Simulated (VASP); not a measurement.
Ag, 1 atom in the cell. Symmetry: Fm-3m, No. 225, cubic system. Conventional cell: a = 4.147 Å, b = 4.147 Å, c = 4.147 Å, α = 90.00°, β = 90.00°, γ = 90.00°. Ag (site symmetry m-3m) has 12 Ag at 2.93 Å within 3.9 Å.  This cell differs from its parent crystal: strain +0.015 along x and y, +0.015 along z.

- Program: VASP 6.6.1
- Task: single point
- Functional: PBE
- Potentials or basis: VASP PAW PBE potentials, release 64 (Ag)
- Cutoff: 520 eV
- k mesh: 20 × 20 × 20
- Occupations: gaussian, width 0.15 eV
- Spin: no spin polarisation
- Dipole correction: no
- Further INCAR settings: ALGO = Normal; EDIFF = 1e-06; NBANDS = 12

Potentials or basis: VASP PAW PBE potentials, release 64 (Ag).

Run with:

```sh
$ cat potpaw_PBE.64/Ag/POTCAR > POTCAR
$ mpirun -np 1 vasp_std > vasp.out
```

Hardware: 1 thread of Intel(R) Xeon(R) Platinum 8488C (Sapphire Rapids) (shared host).

Q: How long does it take, and how much memory?

A: It took 26 s on 1 thread of Intel(R) Xeon(R) Platinum 8488C (Sapphire Rapids) (shared host), peak memory 0.18 GiB. Counts: scf iterations 11, k points 256.
